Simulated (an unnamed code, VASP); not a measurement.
# NiO: VASP beside the unnamed code

```xyz
2
Lattice="0.0000 2.1120 2.1120 2.1120 0.0000 2.1120 2.1120 2.1120 0.0000" Properties=species:S:1:pos:R:3 pbc="T T T"
Ni    0.0000    0.1414    0.1414
O     2.1120    2.1120    2.1120
```

Change from the starting cell: all Ni atoms moved -0.200 Å, as atom 1 towards its neighbour atom 1 (Ni) at 2.987 Å.

Alike in both runs: task single point; functional r2SCAN; k mesh 10 × 10 × 10; occupations gaussian, width 0.05 eV; collinear spin; Hubbard terms Ni d U = 6.2 eV.

|  | VASP | unnamed code |
| --- | --- | --- |
| version | VASP 6.6.1 | unnamed code |
| potentials or method | VASP PAW PBE potentials, release 64 (Ni, O) | scalar-relativistic, plane waves, PAW |
| plane-wave cutoff (eV) | 520 | 500 |
| valence electrons in the cell | 16 | 24 |

VASP gave:

| Quantity | Value |
| --- | --- |
| gap on the k mesh at the Fermi level (eV) | 3.14 |
| least direct gap on the mesh (eV) | 3.80 |
| pressure (GPa) | -4.6 |
| traceless stress, the component that is largest in VASP (GPa) | -4.96 |
| rms of the force components (eV/Å) | 0.630 |
| net moment per atom (μB) | 1.00 |
| size of the moment on the site where the two differ most (μB) | 1.88 |

Task: Estimate the unnamed code's values.

Result: gap on the k mesh at the Fermi level (eV): 2.67; least direct gap on the mesh (eV): 3.65; pressure (GPa): 4.5; traceless stress, the component that is largest in VASP (GPa): -5.77; rms of the force components (eV/Å): 0.730; net moment per atom (μB): 1.00; size of the moment on the site where the two differ most (μB): 1.74.

VASP's potentials were made for PBE, not for r2SCAN. Site moments also hang on the region over which each program counts them. The programs project onto different local orbitals, so the same U acts differently, and such runs can settle in different states. Atom by atom the forces differ by 0.100 eV/Å (rms over components). VASP's potentials hold 16 valence electrons a cell and the unnamed code's 24, so a difference there can come from the potentials and not from the codes. The unnamed code's warnings: stability check not made.

Cost of the runs:

|  | VASP | unnamed code |
| --- | --- | --- |
| wall time | not given | 269 s |
| run on | 1 core | 1 thread |
| processor | Intel Xeon 8259CL | Intel Xeon at 2.5 GHz (Skylake/Cascade Lake) |
| launch command | `mpirun -np 1 vasp_std > vasp.out` | `dft run input.yaml --threads 1 --pin off --max-ram 2560MiB --backend cpu --events-out ev --progress --plain --runs-dir out` |

Each time is that of a single run on a shared host, so it is rough. A run may also have computed things that aren't shown. The unnamed code was a development build.
